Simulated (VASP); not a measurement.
# La2O3 (P-3m1) in VASP: a series of runs

The runs below take La2O3 through single point, with r2SCAN.

All numbers are computed with VASP 6.6.1; they aren't measurements. Logs are shortened: lines on timing, memory, paths and dates and some standing lists are left out, and cuts for length are marked.

## Step 1: The cell of the first run

It takes space group P-3m1 (No. 164, trigonal). Conventional cell: a = 3.855 Å, b = 3.855 Å, c = 6.001 Å, α = 90.00°, β = 90.00°, γ = 120.00°. Within 3.1 Å of La (site symmetry 3m) lie 7 O at 2.32 to 2.67 Å. Within 3.5 Å of O (site symmetry -3m) lie 6 La at 2.67 Å and 6 O at 3.08 Å. Within 3.1 Å of O (site symmetry 3m) lie 4 La at 2.32 to 2.40 Å and 6 O at 2.83 to 3.08 Å.

## Step 2: Single point, r2SCAN (15.45 Å³/atom)

The input, POSCAR:

```
La2O3
1.0
    3.8547624708      0.0000000000      0.0000000000
   -1.9273812354      3.3383222252      0.0000000000
    0.0000000000      0.0000000000      6.0011664759
La O
2 3
Direct
    0.3333333333      0.6666666667      0.2461581718
    0.6666666667      0.3333333333      0.7538418282
    0.0000000000      0.0000000000      0.0000000000
    0.3333333333      0.6666666667      0.6461107821
    0.6666666667      0.3333333333      0.3538892179
```

The input, INCAR.step1:

```
SYSTEM = La2O3
PREC = Accurate ; ENCUT = 520
ISMEAR = 0 ; SIGMA = 0.01
LREAL = .False. ; LASPH = .True.
NELM = 80 ; NBANDS = 28
GGA = PE ; ALGO = Normal
EDIFF = 1E-4 ; LWAVE = .True.
LCHARG = .False.
```

The input, INCAR.step2:

```
SYSTEM = La2O3
PREC = Accurate ; ENCUT = 520
EDIFF = 1E-6 ; ISMEAR = 0
SIGMA = 0.01 ; LREAL = .False.
LASPH = .True. ; NELM = 80
ALGO = Normal ; ISIF = 2
LWAVE = .False. ; LCHARG = .False.
METAGGA = R2SCAN ; LMIXTAU = .True.
NBANDS = 28 ; ISTART = 1
```

The input, KPOINTS:

```
regular mesh
0
Gamma
  6 6 4
  0 0 0
```

Potentials or basis: VASP PAW PBE potentials, release 64 (La, O).

Started as:

```bash
> cat potpaw_PBE.64/La/POTCAR potpaw_PBE.64/O/POTCAR > POTCAR
> cp INCAR.step1 INCAR
> mpirun -np 1 vasp_std > vasp.out
> cp INCAR.step2 INCAR
> mpirun -np 1 vasp_std > vasp.out
```

OUTCAR:

```text
SYSTEM = La2O3
   PREC = Accurate
   ENCUT = 520
   EDIFF = 1E-6
   ISMEAR = 0
   LREAL = .False.
   LASPH = .True.
   NELM = 80
   ISIF = 2
   METAGGA = R2SCAN
   ISTART = 1

 ion  position               nearest neighbor table
   1  0.333  0.667  0.246-   5 2.32   5 2.32   5 2.32   4 2.40   3 2.67   3 2.67   3 2.67
   2  0.667  0.333  0.754-   4 2.32   4 2.32   4 2.32   5 2.40   3 2.67   3 2.67   3 2.67
   3  0.000  0.000  0.000-   1 2.67   2 2.67   1 2.67   2 2.67   2 2.67   1 2.67
   4  0.333  0.667  0.646-   2 2.32   2 2.32   2 2.32   1 2.40
   5  0.667  0.333  0.354-   1 2.32   1 2.32   1 2.32   2 2.40

  LATTYP: Found a hexagonal cell.
 ALAT       =     3.8547624708
 C/A-ratio  =     1.5568187460

  Lattice vectors:

 A1 = (   3.8547624708,   0.0000000000,   0.0000000000)
 A2 = (  -1.9273812354,   3.3383222252,   0.0000000000)
 A3 = (   0.0000000000,   0.0000000000,   6.0011664759)

Analysis of symmetry for initial positions (statically):
=====================================================================
 Subroutine PRICEL returns:
 Original cell was already a primitive cell.

 Routine SETGRP: Setting up the symmetry group for a
 hexagonal supercell.

 Subroutine GETGRP returns: Found 12 space group operations
 (whereof 12 operations were pure point group operations)
 out of a pool of 24 trial point group operations.

The static configuration has the point symmetry D_3d.

Analysis of symmetry for dynamics (positions and initial velocities):
=====================================================================
 Subroutine PRICEL returns:
 Original cell was already a primitive cell.

 Routine SETGRP: Setting up the symmetry group for a
 hexagonal supercell.

 Subroutine GETGRP returns: Found 12 space group operations
 (whereof 12 operations were pure point group operations)
 out of a pool of 24 trial point group operations.

The dynamic configuration has the point symmetry D_3d.

 Subroutine INISYM returns: Found 12 space group operations
 (whereof 12 operations are pure point group operations),
 and found     1 'primitive' translations

----------------------------------------------------------------------------------------

                                     Primitive cell

  volume of cell :      77.2256

  direct lattice vectors                    reciprocal lattice vectors
     3.854762471  0.000000000  0.000000000     0.259419357  0.149775835  0.000000000
    -1.927381235  3.338322225  0.000000000     0.000000000  0.299551671  0.000000000
     0.000000000  0.000000000  6.001166476     0.000000000  0.000000000  0.166634271

  length of vectors
     3.854762471  3.854762471  6.001166476     0.299551671  0.299551671  0.166634271

  position of ions in fractional coordinates (direct lattice)
     0.333333333  0.666666667  0.246158172
     0.666666667  0.333333333  0.753841828
     0.000000000  0.000000000  0.000000000
     0.333333333  0.666666667  0.646110782
     0.666666667  0.333333333  0.353889218

  ion indices of the primitive-cell ions
   primitive index   ion index
                 1           1
                 2           2
                 3           3
                 4           4
                 5           5

----------------------------------------------------------------------------------------

 KPOINTS: regular mesh

Automatic generation of k-mesh.
 Grid dimensions read from file:
 generate k-points for:    6    6    4

 Generating k-lattice:

  Cartesian coordinates                     Fractional coordinates (reciprocal lattice)
     0.043236559  0.024962639  0.000000000     0.166666667  0.000000000  0.000000000
     0.000000000  0.049925278  0.000000000     0.000000000  0.166666667  0.000000000
     0.000000000  0.000000000  0.041658568     0.000000000  0.000000000  0.250000000

  Length of vectors
     0.049925278  0.049925278  0.041658568

  Shift w.r.t. Gamma in fractional coordinates (k-lattice)
     0.000000000  0.000000000  0.000000000

 Subroutine IBZKPT returns following result:
 ===========================================

 Found     24 irreducible k-points:

 Following reciprocal coordinates:
            Coordinates               Weight
  0.000000  0.000000  0.000000      1.000000
  0.166667  0.000000  0.000000      6.000000
  0.333333  0.000000  0.000000      6.000000
  0.500000  0.000000  0.000000      3.000000
  0.166667  0.166667  0.000000      6.000000
  0.333333  0.166667  0.000000     12.000000
[... 16 lines left out ...]
  0.333333  0.166667  0.500000     12.000000
  0.333333  0.333333  0.500000      2.000000
   k-points           NKPTS =     24   k-points in BZ     NKDIM =     24   number of bands    NBANDS=     28
   number of dos      NEDOS =    301   number of ions     NIONS =      5
   total plane-waves  NPLWV =  43200
   dimension x,y,z NGX =    30 NGY =   30 NGZ =   48
   dimension x,y,z NGXF=    60 NGYF=   60 NGZF=   96
   ions per type =               2   3
[... 62 lines left out ...]

 val. band max:        6.3218453863   @ k =   0.5000   0.0000   0.5000
 cond. band min:      10.5733437200   @ k =   0.3333   0.3333   0.0000
 fundamental gap:      4.2514983337
 Fermi energy:         6.4061208908

 k-point     1 :       0.0000    0.0000    0.0000
  band No.  band energies     occupation
      1     -24.2523      2.00000
      2     -23.9169      2.00000
      3     -11.7765      2.00000
      4     -10.5719      2.00000
      5      -9.9721      2.00000
      6      -7.2131      2.00000
[... 20 lines left out ...]
     27      12.6603      0.00000
     28      12.9733      0.00000

 k-point     2 :       0.1667    0.0000    0.0000
  band No.  band energies     occupation
      1     -24.1877      2.00000
      2     -23.8898      2.00000
      3     -11.7984      2.00000
      4     -11.0292      2.00000
      5     -10.2720      2.00000
      6      -7.3444      2.00000
[... 20 lines left out ...]
     27      12.7895      0.00000
     28      12.8591      0.00000

 k-point     3 :       0.3333    0.0000    0.0000
  band No.  band energies     occupation
      1     -24.0424      2.00000
      2     -23.8465      2.00000
      3     -12.0305      2.00000
      4     -11.7944      2.00000
      5     -10.3459      2.00000
      6      -7.5704      2.00000
[... 20 lines left out ...]
     27      12.7316      0.00000
     28      12.7562      0.00000

 k-point     4 :       0.5000    0.0000    0.0000
  band No.  band energies     occupation
      1     -23.9500      2.00000
      2     -23.8418      2.00000
      3     -12.1762      2.00000
      4     -12.1645      2.00000
      5     -10.1817      2.00000
      6      -7.9622      2.00000
[... 20 lines left out ...]
     27      12.6222      0.00000
     28      12.7221      0.00000

 k-point     5 :       0.1667    0.1667    0.0000
  band No.  band energies     occupation
      1     -24.0819      2.00000
      2     -23.8548      2.00000
      3     -11.9489      2.00000
      4     -11.5713      2.00000
      5     -10.4576      2.00000
      6      -7.6448      2.00000
[... 20 lines left out ...]
     27      12.7503      0.00000
     28      12.8065      0.00000

 k-point     6 :       0.3333    0.1667    0.0000
  band No.  band energies     occupation
      1     -23.9522      2.00000
      2     -23.8399      2.00000
      3     -12.1707      2.00000
      4     -12.0613      2.00000
      5     -10.4116      2.00000
      6      -7.8758      2.00000
[... 463 lines left out ...]
      5     -10.0349      2.00000
      6      -7.4359      2.00000
[... 20 lines left out ...]
     27      12.6456      0.00000
     28      12.6494      0.00000

 k-point    22 :       0.1667    0.1667    0.5000
  band No.  band energies     occupation
      1     -23.9885      2.00000
      2     -23.9511      2.00000
      3     -12.0219      2.00000
      4     -11.6625      2.00000
      5     -10.1831      2.00000
      6      -7.4699      2.00000
[... 20 lines left out ...]
     27      12.6777      0.00000
     28      12.8141      0.00000

 k-point    23 :       0.3333    0.1667    0.5000
  band No.  band energies     occupation
      1     -23.9062      2.00000
      2     -23.8849      2.00000
      3     -12.3011      2.00000
      4     -12.1039      2.00000
      5     -10.2698      2.00000
      6      -7.7107      2.00000
[... 20 lines left out ...]
     27      12.6968      0.00000
     28      12.7169      0.00000

 k-point    24 :       0.3333    0.3333    0.5000
  band No.  band energies     occupation
      1     -23.8705      2.00000
      2     -23.8705      2.00000
      3     -12.2657      2.00000
      4     -12.2657      2.00000
      5     -10.5096      2.00000
      6      -7.9528      2.00000
[... 20 lines left out ...]
     27      12.6692      0.00000
     28      12.7120      0.00000

------------------------ aborting loop because EDIFF is reached ----------------------------------------

  FORCE on cell =-STRESS in cart. coord.  units (eV):
  Direction    XX          YY          ZZ          XY          YZ          ZX
  --------------------------------------------------------------------------------------
  -------------------------------------------------------------------------------------
  Total        4.8296537      4.8296537      3.7315412      0.0000000     -0.0000000      0.0000000
  in kB      100.1993779    100.1993779     77.4171670      0.0000000     -0.0000000      0.0000000
  external PRESSURE =      92.6053076 kB  Pullay stress =       0.0000000 kB

 VOLUME and BASIS-vectors are now :
 -----------------------------------------------------------------------------
  energy-cutoff  :      520.00
  volume of cell :       77.23
      direct lattice vectors                 reciprocal lattice vectors
     3.854762471  0.000000000  0.000000000     0.259419357  0.149775835  0.000000000
    -1.927381235  3.338322225  0.000000000     0.000000000  0.299551671  0.000000000
     0.000000000  0.000000000  6.001166476     0.000000000  0.000000000  0.166634271

 POSITION                                       TOTAL-FORCE (eV/Angst)
 -----------------------------------------------------------------------------------
     -0.00000      2.22555      1.47724         0.000000      0.000000     -0.492719
      1.92738      1.11277      4.52393        -0.000000     -0.000000      0.492719
      0.00000      0.00000      0.00000         0.000000     -0.000000      0.000000
     -0.00000      2.22555      3.87742         0.000000      0.000000     -0.075846
      1.92738      1.11277      2.12375        -0.000000     -0.000000      0.075846
 -----------------------------------------------------------------------------------
    total drift:                                0.000000      0.000000     -0.000000

  FREE ENERGIE OF THE ION-ELECTRON SYSTEM (eV)
  ---------------------------------------------------
  free  energy   TOTEN  =       -95.9243025373 eV

  energy  without entropy=      -95.9243025373  energy(sigma->0) =      -95.92430254
```

It took 4.8 min on 1 thread of Intel Xeon Platinum 8488C (Sapphire Rapids), shared host; peak memory 0.23 GiB.

What came out:

```
Free energy            : -95.9243 eV
Pressure               : 9.3 GPa
Largest force          : 0.493 eV/Å
Band gap on the k mesh : 4.25 eV (least direct gap 4.32 eV)
```

Forces in eV/Å, atoms in the order of the input:
```
La   0.000  0.000 -0.493
La   0.000  0.000  0.493
O    0.000  0.000  0.000
O    0.000  0.000 -0.076
O    0.000  0.000  0.076
```

Levels at points of the mesh, in eV from the valence-band top:
```csv
k point,band 18,band 19,band 20,band 21,band 22,band 23
"(0.00, 0.00, 0.00)",-0.47,-0.47,-0.21,4.92,5.25,5.25
"(0.50, 0.00, 0.00)",-0.75,-0.39,-0.36,4.37,5.44,6.05
"(0.00, 0.00, 0.50)",-0.89,-0.34,-0.34,5.41,5.46,5.46
"(0.50, 0.00, 0.50)",-0.80,-0.37,0.00,5.08,5.21,5.96
```

Caveat: the cell stands under pressure; the PAW data sets were made with another functional, which shifts forces and pressure a little; spin-orbit coupling is left out, which moves the levels of the heavy elements.

## Step 3: Single point, r2SCAN (15.94 Å³/atom)

This run uses another cell than the first one, of 15.94 Å³/atom.

Edit POSCAR of step 2 so:

```diff
@@ -2,5 +2,5 @@
 1.0
-    3.8547624708      0.0000000000      0.0000000000
-   -1.9273812354      3.3383222252      0.0000000000
-    0.0000000000      0.0000000000      6.0011664759
+    3.8953418999      0.0000000000      0.0000000000
+   -1.9476709499      3.3734650417      0.0000000000
+    0.0000000000      0.0000000000      6.0643412919
 La O
```

The input, INCAR.step1:

```
PREC = Accurate
ENCUT = 520
ISMEAR = 0
SIGMA = 0.01
LREAL = F
LASPH = T
NELM = 60
NBANDS = 28
GGA = PE
ALGO = Normal
EDIFF = 1E-4
LWAVE = T
LCHARG = F
```

The input, INCAR.step2:

```
PREC = Accurate
ENCUT = 520
EDIFF = 1E-7
ISMEAR = 0
SIGMA = 0.01
LREAL = F
LASPH = T
NELM = 60
ALGO = Normal
ISIF = 2
LWAVE = F
LCHARG = F
METAGGA = R2SCAN
LMIXTAU = T
NBANDS = 28
ISTART = 1
```

The input, KPOINTS:

```
regular mesh
0
Gamma
  6 6 4
```

Potentials or basis: VASP PAW PBE potentials, release 64 (La, O).

Started as:

```bash
> cat potpaw_PBE.64/La/POTCAR potpaw_PBE.64/O/POTCAR > POTCAR
> cp INCAR.step1 INCAR
> mpirun -np 1 vasp_std > vasp.out
> cp INCAR.step2 INCAR
> mpirun -np 1 vasp_std > vasp.out
```

Run time: 5 min. Hardware: 1 thread of Intel Xeon Platinum 8488C (Sapphire Rapids), shared host; peak memory 0.24 GiB.

It converged, with:

```yaml
Free_energy: -96.0283 eV
Pressure: 4.0 GPa
Largest_force: 0.222 eV/Å
Band_gap_on_the_k_mesh: 4.25 eV (least direct gap 4.35 eV)
```

Forces in eV/Å, atoms in the order of the input:
```
La   0.000  0.000 -0.222
La   0.000  0.000  0.222
O    0.000  0.000  0.000
O    0.000  0.000 -0.033
O    0.000  0.000  0.033
```

Stress tensor (GPa, compression positive):
```
4.37 0.00 0.00
0.00 4.37 0.00
0.00 0.00 3.38
```

Levels at points of the mesh, in eV from the valence-band top:
```csv
k point,band 16,band 17,band 18,band 19,band 20,band 21,band 22,band 23,band 24,band 25
"(0.00, 0.00, 0.00)",-2.20,-1.72,-0.42,-0.42,-0.16,4.86,5.19,5.19,5.92,6.15
"(0.50, 0.00, 0.00)",-0.80,-0.75,-0.71,-0.41,-0.33,4.34,5.35,5.91,5.96,6.06
"(0.00, 0.00, 0.50)",-2.03,-1.05,-0.82,-0.31,-0.31,5.32,5.37,5.37,5.63,6.19
"(0.50, 0.00, 0.50)",-1.04,-0.98,-0.75,-0.37,0.00,5.00,5.15,5.84,5.96,6.03
```

Caveat: the cell stands under pressure; the PAW data sets were made with another functional, which shifts forces and pressure a little; spin-orbit coupling is left out, which moves the levels of the heavy elements.

## Step 4: Single point, r2SCAN

This run uses another cell than the first one, of 16.43 Å³/atom.

Edit POSCAR of step 3 so:

```diff
@@ -2,5 +2,5 @@
 1.0
-    3.8953418999      0.0000000000      0.0000000000
-   -1.9476709499      3.3734650417      0.0000000000
-    0.0000000000      0.0000000000      6.0643412919
+    3.9350930321      0.0000000000      0.0000000000
+   -1.9675465161      3.4078905321      0.0000000000
+    0.0000000000      0.0000000000      6.1262265997
 La O
```

The input, INCAR.step1:

```
PREC = Accurate ; ENCUT = 520
ISMEAR = 0 ; SIGMA = 0.01
LREAL = F ; LASPH = T
NELM = 80 ; NBANDS = 28
GGA = PE ; ALGO = Normal
EDIFF = 1E-4 ; LWAVE = T
LCHARG = F
```

The input, INCAR.step2:

```
PREC = Accurate ; ENCUT = 520
EDIFF = 1E-6 ; ISMEAR = 0
SIGMA = 0.01 ; LREAL = F
LASPH = T ; NELM = 80
ALGO = Normal ; ISIF = 2
LWAVE = F ; LCHARG = F
METAGGA = R2SCAN ; LMIXTAU = T
NBANDS = 28 ; ISTART = 1
```

KPOINTS is that of step 3.

Started as:

```bash
> cat potpaw_PBE.64/La/POTCAR potpaw_PBE.64/O/POTCAR > POTCAR
> cp INCAR.step1 INCAR
> mpirun -np 1 vasp_std > vasp.out
> cp INCAR.step2 INCAR
> mpirun -np 1 vasp_std > vasp.out
```

Run time: 3.8 min. Hardware: 1 thread of Intel Xeon Platinum 8488C (Sapphire Rapids), shared host; peak memory 0.24 GiB.

The run converged. Its results:

* Free energy: -96.0577 eV
* Pressure: -0.5 GPa
* Largest force: 0.022 eV/Å
* Band gap on the k mesh: 4.24 eV (least direct gap 4.36 eV)

Forces on the atoms (eV/Å):
```
La   0.000  0.000  0.022
La   0.000  0.000 -0.022
O    0.000  0.000  0.000
O    0.000  0.000  0.006
O    0.000  0.000 -0.006
```

Stress tensor (GPa, compression positive):
```
-0.53  0.00  0.00
 0.00 -0.53  0.00
 0.00  0.00 -0.42
```

Levels at points of the mesh, in eV from the valence-band top:
| k point | band 18 | band 19 | band 20 | band 21 | band 22 | band 23 |
| --- | --- | --- | --- | --- | --- | --- |
| (0.00, 0.00, 0.00) | -0.38 | -0.38 | -0.11 | 4.78 | 5.11 | 5.11 |
| (0.50, 0.00, 0.00) | -0.67 | -0.42 | -0.30 | 4.30 | 5.26 | 5.77 |
| (0.00, 0.00, 0.50) | -0.76 | -0.28 | -0.28 | 5.23 | 5.27 | 5.27 |
| (0.50, 0.00, 0.50) | -0.70 | -0.37 | 0.00 | 4.92 | 5.08 | 5.70 |

Caveat: the PAW data sets were made with another functional, which shifts forces and pressure a little; spin-orbit coupling is left out, which moves the levels of the heavy elements. A k mesh can miss the band edges.

## Step 5: Overview

```tsv
cell	gap on the mesh (eV)	pressure (GPa)	largest force (eV/Å)
a = 3.855, b = 3.855, c = 6.001 Å, angles 90.0, 90.0, 120.0°, 5 atoms	4.25	9.3	0.49
a = 3.895, b = 3.895, c = 6.064 Å, angles 90.0, 90.0, 120.0°, 5 atoms	4.25	4.0	0.22
a = 3.935, b = 3.935, c = 6.126 Å, angles 90.0, 90.0, 120.0°, 5 atoms	4.24	-0.5	0.02
```

Alike in all rows: task single point; level r2SCAN; potentials or basis VASP PAW PBE potentials, release 64 (La, O); no spin polarisation; k mesh 6 × 6 × 4; cutoff (eV) 520; smearing gaussian 0.01 eV.

Caveats: the PAW data sets were made with another functional, which shifts forces and pressure a little; spin-orbit coupling is left out, which moves the levels of the heavy elements; the cell stands under pressure (at least some runs).

Total energies depend on the potentials used, so only differences within one code and one set of settings carry meaning.
